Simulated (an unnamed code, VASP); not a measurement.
# One calculation of C13O, two programs

```
CELL_PARAMETERS angstrom
4.93269 0.00000 0.00000
0.00000 8.52230 0.00000
0.00000 0.00000 22.94161
ATOMIC_POSITIONS crystal
C 0.00000 0.00000 0.17436
C 0.50000 0.00000 0.17436
C 0.25000 0.00000 0.20539
C 0.75000 0.00000 0.20539
C 0.25000 0.00000 0.26746
C 0.75000 0.00000 0.26746
C 0.00000 0.00000 0.29771
C 0.50000 0.00000 0.29771
C 0.00000 0.00000 0.36262
C 0.50000 0.00000 0.36262
C 0.25000 0.00000 0.38975
C 0.75000 0.00000 0.38975
C 0.12500 0.93312 0.50309
O 0.12500 0.06688 0.50309
```

Alike in both runs: task single point; functional PBE; k mesh 6 × 3 × 1; occupations gaussian, width 0.1 eV; no spin polarisation.

|  | VASP | unnamed code |
| --- | --- | --- |
| version | VASP 6.6.1 | unnamed code |
| potentials or method | VASP PAW PBE potentials, release 64 (C, O) | scalar-relativistic, plane waves, PAW |
| plane-wave cutoff (eV) | 520 | 420 |
| valence electrons in the cell | 58 | 58 |

VASP gave:

| Property | Result |
| --- | --- |
| gap on the k mesh at the Fermi level (eV) | 0.07 |
| least direct gap on the mesh (eV) | 0.07 |
| rms of the force components (eV/Å) | 0.876 |

Problem. Which values does the unnamed code return?

Solution. gap on the k mesh at the Fermi level (eV): 0.07; least direct gap on the mesh (eV): 0.07; rms of the force components (eV/Å): 0.878.

Atom by atom the forces differ by 0.189 eV/Å (rms over components). With one functional, cell and mesh, what is left measures potentials, basis and numerics.

Cost of the runs:

|  | VASP | unnamed code |
| --- | --- | --- |
| wall time | not given | 18 s |
| run on | 1 core | 1 thread |
| processor | Intel Xeon 8481C | AMD EPYC 9R45 (Zen 5) |
| launch command | `mpirun -np 1 vasp_std > vasp.out` | `dft run input.yaml --threads 1 --pin off --max-ram 3072MiB --backend cpu --events-out ev --progress --plain --runs-dir out` |

Each time is that of a single run on a shared host, so it is rough. A time includes anything else that the run computed. The unnamed code was a development build.
